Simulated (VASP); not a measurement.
# Os (Im-3m) in VASP: a series of runs, part 2 of 2

VASP 6.6.1. Earlier steps stand in the parts before.

## (4) Single point, r2SCAN

This run uses another cell than the first one, of 14.49 Å³/atom.

File POSCAR:

```
Os
1.0
   -1.5356926492      1.5356926492      1.5356926492
    1.5356926492     -1.5356926492      1.5356926492
    1.5356926492      1.5356926492     -1.5356926492
Os
1
Direct
    0.0000000000      0.0000000000      0.0000000000
```

File INCAR.step1:

```
SYSTEM = Os
ALGO = Normal
EDIFF = 1E-4
ENCUT = 520
GGA = PE
ISMEAR = -1
LASPH = .True.
LCHARG = .False.
LREAL = .False.
LWAVE = .True.
NBANDS = 10
NELM = 100
PREC = Accurate
SIGMA = 0.1
```

File INCAR.step2:

```
SYSTEM = Os
ALGO = Normal
EDIFF = 1E-7
ENCUT = 520
ISIF = 2
ISMEAR = -1
ISTART = 1
LASPH = .True.
LCHARG = .False.
LMIXTAU = .True.
LREAL = .False.
LWAVE = .False.
METAGGA = R2SCAN
NBANDS = 10
NELM = 100
PREC = Accurate
SIGMA = 0.1
```

File KPOINTS:

```
k-points
0
Gamma
  14 14 14
  0 0 0
```

Potentials or basis: VASP PAW PBE potentials, release 64 (Os).

The run is started by

```bash
$ cat potpaw_PBE.64/Os/POTCAR > POTCAR
$ cp INCAR.step1 INCAR
$ mpirun -np 1 vasp_std > vasp.out
$ cp INCAR.step2 INCAR
$ mpirun -np 1 vasp_std > vasp.out
```

OUTCAR:

```text
SYSTEM = Os
   EDIFF = 1E-7
   ENCUT = 520
   ISIF = 2
   ISMEAR = -1
   ISTART = 1
   LASPH = .True.
   LREAL = .False.
   METAGGA = R2SCAN
   NELM = 100
   PREC = Accurate

 ion  position               nearest neighbor table
   1  0.000  0.000  0.000-

  LATTYP: Found a body centered cubic cell.
 ALAT       =     3.0713852984

  Lattice vectors:

 A1 = (  -1.5356926492,   1.5356926492,   1.5356926492)
 A2 = (   1.5356926492,  -1.5356926492,   1.5356926492)
 A3 = (   1.5356926492,   1.5356926492,  -1.5356926492)

Analysis of symmetry for initial positions (statically):
=====================================================================
 Subroutine PRICEL returns:
 Original cell was already a primitive cell.

 Routine SETGRP: Setting up the symmetry group for a
 body centered cubic supercell.

 Subroutine GETGRP returns: Found 48 space group operations
 (whereof 48 operations were pure point group operations)
 out of a pool of 48 trial point group operations.

The static configuration has the point symmetry O_h .

Analysis of symmetry for dynamics (positions and initial velocities):
=====================================================================
 Subroutine PRICEL returns:
 Original cell was already a primitive cell.

 Routine SETGRP: Setting up the symmetry group for a
 body centered cubic supercell.

 Subroutine GETGRP returns: Found 48 space group operations
 (whereof 48 operations were pure point group operations)
 out of a pool of 48 trial point group operations.

The dynamic configuration has the point symmetry O_h .

 Subroutine INISYM returns: Found 48 space group operations
 (whereof 48 operations are pure point group operations),
 and found     1 'primitive' translations

----------------------------------------------------------------------------------------

                                     Primitive cell

[... 105 lines left out ...]
   IALGO  =     38    algorithm
   IMIX   =      4    mixing-type and parameters
     AMIX     =   0.40;   BMIX     =  1.00
     AMIX_MAG =   1.60;   BMIX_MAG =  1.00
  volume/ion in A,a.u.               =      14.49        97.76
  Fermi-wavevector in a.u.,A,eV,Ry     =   1.343117  2.538123 24.544412  1.803963
  Thomas-Fermi vector in A             =   2.471217
   LORBIT       =      0    0 simple, 1 ext, 2 COOP (PROOUT), +10 PAW based schemes
   METAGGA = R2SCAN    functional components
   LHFCALC =     F    Hartree Fock is set to
   AEXX    =    0.0000 exact exchange contribution
   IVDW    =     0    specifies the selected vdW correction
   LEPSILON=     F    determine dielectric tensor
   LRPA    =     F    only Hartree local field effects (RPA)
 non-spin polarized calculation
  energy-cutoff  :      520.00
  volume of cell :       14.49
 maximum number of plane-waves:       410
   NGX =  9   NGY =  9   NGZ =  9

 number of electron       8.0000001 magnetization

 Free energy of the ion-electron system (eV)
  ---------------------------------------------------
  ext. energy  EPLUGINS =         0.00000000
  ---------------------------------------------------
  free energy    TOTEN  =       -52.09752358 eV

  energy without entropy =      -52.05399985  energy(sigma->0) =      -52.07576171

 E-fermi :   9.0552     XC(G=0): -15.1492

 val. band max:        9.0419334549   @ k =   0.1429   0.0714   0.0714
 cond. band min:       9.0606423165   @ k =  -0.4286   0.5000   0.2857
 fundamental gap:      0.0187088616
 Fermi energy:         9.0552323311

 k-point     1 :       0.0000    0.0000    0.0000
  band No.  band energies     occupation
      1      -2.3667      2.00000
      2       5.5128      2.00000
      3       5.5128      2.00000
      4       5.5128      2.00000
      5       9.0291      1.13000
      6       9.0291      1.13000
      7      26.0856      0.00000
      8      26.0856      0.00000
      9      26.0856      0.00000
     10      38.4310      0.00000
[... 287 lines left out ...]
 k-point    24 :       0.3571    0.2857    0.0000
  band No.  band energies     occupation
      1       2.6704      2.00000
      2       4.1629      2.00000
      3       4.9636      2.00000
      4       9.1869      0.42276
      5       9.7165      0.00268
      6      16.6732      0.00000
      7      17.6907      0.00000
      8      20.2418      0.00000
      9      27.2048      0.00000
     10      33.1389      0.00000

 [... further k-points ...]
[... 5 lines left out ...]
  --------------------------------------------------------------------------------------
  -------------------------------------------------------------------------------------
  Total        0.1096327      0.1096327      0.1096327      0.0000000      0.0000000      0.0000000
  in kB       12.1248840     12.1248840     12.1248840      0.0000000      0.0000000      0.0000000
  external PRESSURE =      12.1248840 kB  Pullay stress =       0.0000000 kB

 VOLUME and BASIS-vectors are now :
 -----------------------------------------------------------------------------
  energy-cutoff  :      520.00
  volume of cell :       14.49
      direct lattice vectors                 reciprocal lattice vectors
    -1.535692649  1.535692649  1.535692649     0.000000000  0.325585982  0.325585982
     1.535692649 -1.535692649  1.535692649     0.325585982  0.000000000  0.325585982
     1.535692649  1.535692649 -1.535692649     0.325585982  0.325585982  0.000000000

 POSITION                                       TOTAL-FORCE (eV/Angst)
 -----------------------------------------------------------------------------------
      0.00000      0.00000      0.00000         0.000000     -0.000000      0.000000
 -----------------------------------------------------------------------------------
    total drift:                                0.000000     -0.000000     -0.000000

  FREE ENERGIE OF THE ION-ELECTRON SYSTEM (eV)
  ---------------------------------------------------
  free  energy   TOTEN  =       -52.0975235810 eV

  energy  without entropy=      -52.0539998470  energy(sigma->0) =      -52.07576171
```

Wall time 44 s (1 thread of Oxide Virtual Turin-like, shared host); peak memory 0.1 GiB.

What came out:

```
Free energy            : -52.0975 eV
Pressure               : 1.2 GPa
Band gap on the k mesh : zero (bands 4 and 5 overlap by 4.47 eV)
```

Levels at points of the mesh, in eV from the Fermi level:
| k point | band 2 | band 3 | band 4 | band 5 | band 6 | band 7 |
| --- | --- | --- | --- | --- | --- | --- |
| (0.00, 0.00, 0.00) | -3.54 | -3.54 | -3.54 | -0.03 | -0.03 | 17.03 |
| (0.50, 0.00, 0.00) | -5.70 | -0.29 | -0.19 | 0.63 | 3.27 | 9.42 |
| (0.50, 0.50, 0.50) | -7.63 | 2.43 | 2.43 | 2.43 | 8.24 | 8.24 |

Caveat: the PAW data sets were made with another functional, which shifts forces and pressure a little; spin-orbit coupling is left out, which moves the levels of the heavy elements.

## (5) Single point, r2SCAN (12.75 Å³/atom)

This run uses another cell than the first one, of 12.75 Å³/atom.

File POSCAR:

```
Os
1.0
   -1.4716296507      1.4716296507      1.4716296507
    1.4716296507     -1.4716296507      1.4716296507
    1.4716296507      1.4716296507     -1.4716296507
Os
1
Direct
    0.0000000000      0.0000000000      0.0000000000
```

File INCAR.step1:

```
SYSTEM = Os
PREC     = Accurate       ! precision mode
ENCUT    = 520            ! plane-wave cutoff, eV
ISMEAR   = -1             ! smearing method
SIGMA    = 0.1            ! smearing width, eV
LREAL    = .False.        ! projectors in reciprocal space
LASPH    = .True.         ! aspherical terms in the spheres
NELM     = 60             ! most SCF steps
NBANDS   = 10             ! bands
GGA      = PE             ! functional
ALGO     = Normal         ! electronic algorithm
EDIFF    = 1E-4           ! SCF threshold, eV
LWAVE    = .True.         ! write WAVECAR
LCHARG   = .False.        ! write CHGCAR
```

File INCAR.step2:

```
SYSTEM = Os
PREC     = Accurate       ! precision mode
ENCUT    = 520            ! plane-wave cutoff, eV
EDIFF    = 1E-6           ! SCF threshold, eV
ISMEAR   = -1             ! smearing method
SIGMA    = 0.1            ! smearing width, eV
LREAL    = .False.        ! projectors in reciprocal space
LASPH    = .True.         ! aspherical terms in the spheres
NELM     = 60             ! most SCF steps
ALGO     = Normal         ! electronic algorithm
ISIF     = 2              ! what is computed and relaxed
LWAVE    = .False.        ! write WAVECAR
LCHARG   = .False.        ! write CHGCAR
METAGGA  = R2SCAN         ! meta-GGA
LMIXTAU  = .True.       
NBANDS   = 10             ! bands
ISTART   = 1
```

File KPOINTS:

```
Automatic mesh
0
Gamma
  16 16 16
  0 0 0
```

The run is started by

```bash
$ cat potpaw_PBE.64/Os/POTCAR > POTCAR
$ cp INCAR.step1 INCAR
$ mpirun -np 1 vasp_std > vasp.out
$ cp INCAR.step2 INCAR
$ mpirun -np 1 vasp_std > vasp.out
```

Run time: 62 s. Hardware: 1 thread of Oxide Virtual Turin-like, shared host; peak memory 0.11 GiB.

The run converged. Its results:

| Property | Result |
| --- | --- |
| Free energy | -51.7519 eV |
| Pressure | 69.4 GPa |
| Band gap on the k mesh | zero (bands 4 and 5 overlap by 5.59 eV) |

Levels at points of the mesh, in eV from the Fermi level:
```csv
k point,band 1,band 2,band 3,band 4,band 5,band 6,band 7,band 8,band 9
"(0.00, 0.00, 0.00)",-12.70,-4.24,-4.24,-4.24,-0.12,-0.12,17.06,17.06,17.06
"(0.50, 0.00, 0.00)",-9.50,-6.84,-0.29,-0.22,0.77,4.06,11.31,13.12,19.61
"(0.50, 0.50, 0.50)",-9.23,-9.23,2.99,2.99,2.99,8.98,8.98,8.98,18.82
```

Caveat: the cell stands under pressure; the PAW data sets were made with another functional, which shifts forces and pressure a little; spin-orbit coupling is left out, which moves the levels of the heavy elements.

## (6) Single point, r2SCAN (13.33 Å³/atom)

File POSCAR:

```
Os
1.0
   -1.4935975111      1.4935975111      1.4935975111
    1.4935975111     -1.4935975111      1.4935975111
    1.4935975111      1.4935975111     -1.4935975111
Os
1
Direct
    0.0000000000      0.0000000000      0.0000000000
```

File INCAR.step1:

```
PREC = Accurate
ENCUT = 520
ISMEAR = -1
SIGMA = 0.1
LREAL = F
LASPH = T
NELM = 100
NBANDS = 10
GGA = PE
ALGO = Normal
EDIFF = 1E-4
LWAVE = T
LCHARG = F
```

File INCAR.step2:

```
PREC = Accurate
ENCUT = 520
EDIFF = 1E-6
ISMEAR = -1
SIGMA = 0.1
LREAL = F
LASPH = T
NELM = 100
ALGO = Normal
ISIF = 2
LWAVE = F
LCHARG = F
METAGGA = R2SCAN
LMIXTAU = T
NBANDS = 10
ISTART = 1
```

File KPOINTS:

```
Automatic mesh
0
Gamma
  16 16 16
```

Potentials or basis: VASP PAW PBE potentials, release 64 (Os).

The run is started by

```bash
$ cat potpaw_PBE.64/Os/POTCAR > POTCAR
$ cp INCAR.step1 INCAR
$ mpirun -np 1 vasp_std > vasp.out
$ cp INCAR.step2 INCAR
$ mpirun -np 1 vasp_std > vasp.out
```

Wall time 50 s (1 thread of Oxide Virtual Turin-like, shared host); peak memory 0.11 GiB.

Results (log left out):

| Item | Value |
| --- | --- |
| Free energy | -51.9504 eV |
| Pressure | 41.3 GPa |
| Band gap on the k mesh | zero (bands 4 and 5 overlap by 5.22 eV) |

Levels at points of the mesh, in eV from the Fermi level:
```csv
k point,band 1,band 2,band 3,band 4,band 5,band 6,band 7,band 8,band 9
"(0.00, 0.00, 0.00)",-12.26,-3.99,-3.99,-3.99,-0.09,-0.09,17.05,17.05,17.05
"(0.50, 0.00, 0.00)",-8.99,-6.43,-0.32,-0.22,0.71,3.76,10.61,13.11,18.99
"(0.50, 0.50, 0.50)",-8.65,-8.65,2.78,2.78,2.78,8.70,8.70,8.70,17.93
```

Caveat: the cell stands under pressure; the PAW data sets were made with another functional, which shifts forces and pressure a little; spin-orbit coupling is left out, which moves the levels of the heavy elements.

## (7) The runs side by side

```tsv
cell	k mesh	gap on the mesh (eV)	pressure (GPa)
a = 2.587 Å, angles 109.5°, 1 atom	16 × 16 × 16	none	41.3
a = 2.624 Å, angles 109.5°, 1 atom	16 × 16 × 16	none	19.0
a = 2.660 Å, angles 109.5°, 1 atom	14 × 14 × 14	none	1.2
a = 2.549 Å, angles 109.5°, 1 atom	16 × 16 × 16	none	69.4
```

Alike in all rows: task single point; level r2SCAN; potentials or basis VASP PAW PBE potentials, release 64 (Os); no spin polarisation; cutoff (eV) 520; smearing fermi-dirac 0.1 eV.

Caveats: the PAW data sets were made with another functional, which shifts forces and pressure a little; spin-orbit coupling is left out, which moves the levels of the heavy elements; the cell stands under pressure (at least some runs).

Total energies depend on the potentials used, so only differences within one code and one set of settings carry meaning.

The gap in the log of VASP goes by the Fermi energy; the results here count the filled bands.